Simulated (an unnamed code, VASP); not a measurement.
## One calculation of HgTe, two programs

```
CELL_PARAMETERS angstrom
-0.34029 3.06265 3.06265
3.06265 -0.34029 3.06265
3.06265 3.06265 -0.34029
ATOMIC_POSITIONS crystal
Hg 0.00000 0.00000 0.00000
Te 0.75000 0.75000 0.75000
```

Alike in both runs: task single point; functional PBEsol; k mesh 14 × 14 × 14; occupations gaussian, width 0.15 eV; no spin polarisation.

|  | VASP | unnamed code |
| --- | --- | --- |
| version | VASP 6.6.1 | unnamed code |
| potentials or method | VASP PAW PBE potentials, release 64 (Hg, Te), cutoff 520 eV | scalar-relativistic, plane waves, PAW |
| valence electrons in the cell | 18 | 36 |

```tsv
	VASP	unnamed code	unnamed code less VASP
gap on the k mesh at the Fermi level (eV)	none	none	-
pressure (GPa)	4.3	4.1	-0.17
traceless stress, the component that is largest in VASP (GPa)	6.15	6.04	-0.111
rms of the force components (eV/Å)	1.249	1.217	-0.0312
```

VASP's potentials were made for PBE, not for PBEsol. Atom by atom the forces differ by 0.031 eV/Å (rms over components). A gap of «none» marks a metal or a gap that the smearing closes. VASP's potentials hold 18 valence electrons a cell and the unnamed code's 36, so a difference there can come from the potentials and not from the codes.

Spin-orbit coupling is off throughout.

Run times:

- unnamed code: 36 s of wall time on 1 thread of an Intel Xeon at 2.7 GHz, started by `dft run input.yaml --threads 1 --pin off --max-ram 2560MiB --backend cpu --events-out ev --progress --plain --runs-dir out`.

Each run was timed once on a host shared with other jobs, which can slow it. A run may also have computed things that aren't shown. The unnamed code was a development build. These times show the scale of the cost.
